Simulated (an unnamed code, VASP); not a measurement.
# One calculation of SnO2, two programs

```
Sn O
1.0
     1.57244    0.90785    4.78341
    -1.57244    0.90785    4.78341
     0.00000   -1.81570    4.78341
Sn O
1 2
Cartesian
  0.0000 0.0000 7.1751
  0.0000 0.0000 3.4533
  0.0000 0.0000 10.8969
```

Alike in both runs: task single point; functional PBE; k mesh 12 × 12 × 12; occupations gaussian, width 0.05 eV; no spin polarisation.

|  | VASP | unnamed code |
| --- | --- | --- |
| version | VASP 6.6.1 | unnamed code |
| potentials or method | VASP PAW PBE potentials, release 64 (Sn_d, O) | scalar-relativistic, plane waves, PAW |
| plane-wave cutoff (eV) | 520 | 520 |
| valence electrons in the cell | 26 | 26 |

```csv
,VASP,unnamed code,unnamed code less VASP
gap on the k mesh at the Fermi level (eV),2.31,2.33,+0.025
least direct gap on the mesh (eV),2.41,2.43,+0.020
pressure (GPa),6.7,6.0,-0.70
"traceless stress, the component that is largest in VASP (GPa)",-7.33,-6.96,+0.365
rms of the force components (eV/Å),0.092,0.123,+0.0312
```

Atom by atom the forces differ by 0.031 eV/Å (rms over components).

Time and hardware:

- unnamed code: 25 s of wall time on 1 thread of an Arm Neoverse N1, started by `dft run input.yaml --threads 1 --pin off --max-ram 2048MiB --backend cpu --events-out ev --progress --plain --runs-dir out`.

Each time is that of a single run on a host shared with other jobs, which can slow it. A time includes anything else that the run computed. The unnamed code was a development build. These times show the scale of the cost.
